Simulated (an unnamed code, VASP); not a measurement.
**Two plane-wave programs on FePtRh**

INCAR

```
SYSTEM = FePtRh
  PREC = Accurate
  ENCUT = 600
  EDIFF = 1E-7
  ISMEAR = 0
  SIGMA = 0.0112
  LREAL = .False.
  LASPH = .True.
  NELM = 60
  ALGO = Normal
  ISIF = 3
  LWAVE = .False.
  LCHARG = .False.
  IBRION = 2
  NSW = 60
  EDIFFG = -0.01
```

The input KPOINTS:

```
regular mesh
0
Gamma
  5 5 3
  0 0 0
```

POSCAR

```
FePtRh
1.0
    3.4362580000      0.0000000000      0.0000000000
    0.0000000000      3.4362580000      0.0000000000
    0.0000000000      0.0000000000      5.9385090000
Pt Rh Fe
2 2 2
Direct
    0.0000000000      0.0000000000      0.0000000000
    0.5000000000      0.5000000000      0.0000000000
    0.0000000000      0.5000000000      0.7500000000
    0.5000000000      0.0000000000      0.2500000000
    0.0000000000      0.5000000000      0.3570000000
    0.5000000000      0.0000000000      0.6430000000
```

Input for the unnamed code:

```yaml
crystal:
  lattice:
    - [3.436258, 0.0, 0.0]
    - [0.0, 3.436258, 0.0]
    - [0.0, 0.0, 5.938509]
  atoms:
    - { symbol: Pt, position: [0.0, 0.0, 0.0] }
    - { symbol: Pt, position: [0.5, 0.5, 0.0] }
    - { symbol: Rh, position: [0.0, 0.5, 0.75] }
    - { symbol: Rh, position: [0.5, 0.0, 0.25] }
    - { symbol: Fe, position: [0.0, 0.5, 0.357] }
    - { symbol: Fe, position: [0.5, 0.0, 0.643] }
  symmetry: { tolerance: 0.0003 }
kpoints:
  mp_grid: { grid: [5, 5, 3], shift: [0, 0, 0] }
magnetization:
  spin_polarized: false
scf:
  occupations: { method: gaussian, width: 0.0112 }
hamiltonian:
  pseudopotentials: { kind: paw }
  xc: lda
basis:
  ecutwfc: 420
output:
  forces: true
  stress: true
  eigenvalues: true
  write_density: true
  write_potential: true
  elf: true
  volumetric_format: npy
relax:
  max_steps: 40
  cell: {}
```

Alike in both runs: task relaxation of cell and atoms; functional LDA; k mesh 5 × 5 × 3; occupations gaussian, width 0.0112 eV; no spin polarisation.

```csv
,VASP,unnamed code
version,VASP 6.6.1,unnamed code
potentials or method,"VASP PAW LDA potentials, release 64 (Pt, Rh_pv, Fe), cutoff 600 eV",PAW plane waves
valence electrons in the cell,66,102
```

```tsv
	VASP	unnamed code	unnamed code less VASP
gap on the k mesh at the Fermi level, each at its own relaxed structure (eV)	none	none	-
relaxed volume (Å³/atom)	13.44	13.42	-0.025
relaxed length of the cell vector where the two differ most in proportion (Å)	5.990	5.986	-0.0040
```

LDA's correlation is that of Perdew and Zunger in VASP and of Perdew and Wang (1992) in the unnamed code. A gap of «none» marks a metal or a gap that the smearing closes. VASP's potentials hold 66 valence electrons a cell and the unnamed code's 102, so a difference there can come from the potentials and not from the codes.

The k mesh is coarse, so the values compare programs but aren't converged. Spin-orbit coupling is off throughout. Noted on VASP's run: the volume moved by over 15 %.
